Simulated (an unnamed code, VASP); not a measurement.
One calculation of B3N2Cl, two programs

```
CELL_PARAMETERS angstrom
3.49363 0.00000 0.00000
0.00000 3.49363 0.00000
0.00000 0.00000 5.54101
ATOMIC_POSITIONS crystal
B 0.00000 0.50000 0.86266
B 0.50000 0.00000 0.86266
B 0.00000 0.00000 0.61863
N 0.00000 0.50000 0.61716
N 0.50000 0.00000 0.61716
Cl 0.50000 0.50000 0.04731
```

Alike in both runs: functional PBE; k mesh 12 × 12 × 8; occupations gaussian, width 0.1 eV; no spin polarisation.

The unnamed code relaxed the structure, and its values are those at the end. VASP's run is a single point on that final structure, the one shown.

```csv
,VASP,unnamed code
version,VASP 6.6.1,unnamed code
potentials or method,"VASP PAW PBE potentials, release 64 (B, N, Cl)","scalar-relativistic, plane waves, PAW"
plane-wave cutoff (eV),520,420
valence electrons in the cell,26,26
```

VASP gave:

- gap on the k mesh at the Fermi level (eV): none
- pressure (GPa): 0.1
- rms of the force components (eV/Å): 0.013

Task: What did the unnamed code give for the same quantities?

Result: gap on the k mesh at the Fermi level (eV): none; pressure (GPa): 0.0; rms of the force components (eV/Å): 0.001.

A gap of «none» marks a metal or a gap that the smearing closes. The functional is the same, so the differences come from potentials, cutoffs and numerics.

Run times:

- unnamed code: 245 s of wall time on 1 thread of an Intel Xeon at 2.5 GHz (Skylake/Cascade Lake), started by `dft run input.yaml --threads 1 --pin off --max-ram 2560MiB --backend cpu --events-out ev --progress --plain --runs-dir out`.

Each run was timed once on a host shared with other jobs, which can slow it. The unnamed code's time covers its whole relaxation, of 6 steps. The unnamed code was a development build. These times show the scale of the cost.
